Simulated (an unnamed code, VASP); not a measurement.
**BC5 in VASP and in the unnamed code**

INCAR

```
SYSTEM = BC5
PREC = Accurate
ENCUT = 520
EDIFF = 1E-7
ISMEAR = 0
SIGMA = 0.1
LREAL = .False.
LASPH = .True.
NELM = 100
ALGO = Normal
ISIF = 2
LWAVE = .False.
LCHARG = .False.
GGA = PE
NBANDS = 20
```

KPOINTS

```
regular mesh
0
Gamma
  6 6 2
  0 0 0
```

Contents of POSCAR:

```
BC5
1.0
    2.8562756100      0.0000000000      0.0000000000
   -1.4281378000      2.4736072400      0.0000000000
    0.0000000000      0.0000000000     13.5477900500
B C
1 5
Direct
    0.0000000000      0.0000000000      0.0000000000
    0.6666666700      0.3333333300      0.8533704300
    0.0000000000      0.0000000000      0.6760535800
    0.6666666700      0.3333333300      0.5000000000
    0.0000000000      0.0000000000      0.3239464200
    0.6666666700      0.3333333300      0.1466295700
```

Input for the unnamed code:

```yaml
crystal:
  lattice:
    - [2.85627561, 0.0, 0.0]
    - [-1.4281378, 2.47360724, 0.0]
    - [0.0, 0.0, 13.54779005]
  atoms:
    - { symbol: B, position: [0.0, 0.0, 0.0] }
    - { symbol: C, position: [0.66666667, 0.33333333, 0.85337043] }
    - { symbol: C, position: [0.0, 0.0, 0.67605358] }
    - { symbol: C, position: [0.66666667, 0.33333333, 0.5] }
    - { symbol: C, position: [0.0, 0.0, 0.32394642] }
    - { symbol: C, position: [0.66666667, 0.33333333, 0.14662957] }
basis:
  ecutwfc: 420
kpoints:
  mp_grid: { grid: [6, 6, 2] }
hamiltonian:
  xc: pbe
scf:
  occupations: { method: gaussian, width: 0.1 }
  lower_state_search: "off"
output:
  forces: true
  stress: true
  eigenvalues: true
```

Change from the starting cell: species swapped into the Ca5Mg type (P-6m2, No. 187).

Alike in both runs: task single point; functional PBE; k mesh 6 × 6 × 2; occupations gaussian, width 0.1 eV; no spin polarisation.

|  | VASP | unnamed code |
| --- | --- | --- |
| version | VASP 6.6.1 | unnamed code |
| potentials or method | VASP PAW PBE potentials, release 64 (B, C) | scalar-relativistic, plane waves, PAW |
| plane-wave cutoff (eV) | 520 | 420 |
| valence electrons in the cell | 23 | 23 |

VASP gave:

* gap on the k mesh at the Fermi level (eV): none
* pressure (GPa): -26.1
* traceless stress, the component that is largest in VASP (GPa): -1.14
* rms of the force components (eV/Å): 0.413

Problem. Which values does the unnamed code return?

Solution. gap on the k mesh at the Fermi level (eV): none; pressure (GPa): -26.0; traceless stress, the component that is largest in VASP (GPa): -1.15; rms of the force components (eV/Å): 0.414.

Atom by atom the forces differ by 0.001 eV/Å (rms over components). A gap of «none» marks a metal or a gap that the smearing closes.

The k mesh is coarse, so the values compare programs but aren't converged.

Cost of the runs:

- unnamed code: 1.1 s of wall time on 1 thread of an AMD EPYC 9R45 (Zen 5), started by `dft run input.yaml --threads 1 --pin off --max-ram 2560MiB --backend cpu --events-out ev --progress --plain --runs-dir out`.

Each time is that of a single run on a host shared with other jobs, which can slow it. A run may also have computed things that aren't shown. The unnamed code was a development build.
